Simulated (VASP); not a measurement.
Set up this calculation in VASP 6.6.1, as the native input.

```
Task                   : single point
Functional             : PBEsol
Potentials or basis    : VASP PAW PBE potentials, release 64 (Y_sv)
Cutoff                 : 520 eV
k mesh                 : 16 × 16 × 16
Occupations            : gaussian, width 0.15 eV
Spin                   : no spin polarisation
Dipole correction      : no
Further INCAR settings : ALGO = Normal; EDIFF = 1e-06; NBANDS = 12
```

The structure of Y lies in POSCAR:

```
Y
1.0
    0.0000000000      2.3607500000      2.4228750000
    2.3607500000      0.0000000000      2.4228750000
    2.3607500000      2.3607500000      0.0000000000
Y
1
Direct
    0.0000000000      0.0000000000      0.0000000000
```

This cell differs from its parent crystal: strain -0.050 along x and y, -0.025 along z.

One way to write it, as run:

INCAR

```
SYSTEM = Y
  ALGO = Normal
  EDIFF = 1E-6
  ENCUT = 520
  GGA = PS
  ISIF = 2
  ISMEAR = 0
  LASPH = .TRUE.
  LCHARG = .FALSE.
  LREAL = .FALSE.
  LWAVE = .FALSE.
  NBANDS = 12
  NELM = 60
  PREC = Accurate
  SIGMA = 0.15
```

KPOINTS

```
k-points
0
G
  16 16 16
  0 0 0
```

Potentials or basis: VASP PAW PBE potentials, release 64 (Y_sv).

The run is started by

```console
$ cat potpaw_PBE.64/Y_sv/POTCAR > POTCAR
$ mpirun -np 1 vasp_std > vasp.out
```

Results of the run:

```yaml
Pressure: 6.6 GPa
Band_gap_on_the_k_mesh: zero (an odd number of electrons rules out a gap without spin polarisation)
```

Caveat: the cell differs from its parent crystal (strain -0.050 along x and y, -0.025 along z); the cell stands under pressure; the PAW data sets were made with another functional, which shifts forces and pressure a little.

Wall time 3.6 min on 1 thread of Intel Xeon 8259CL (shared host), peak memory 0.27 GiB.
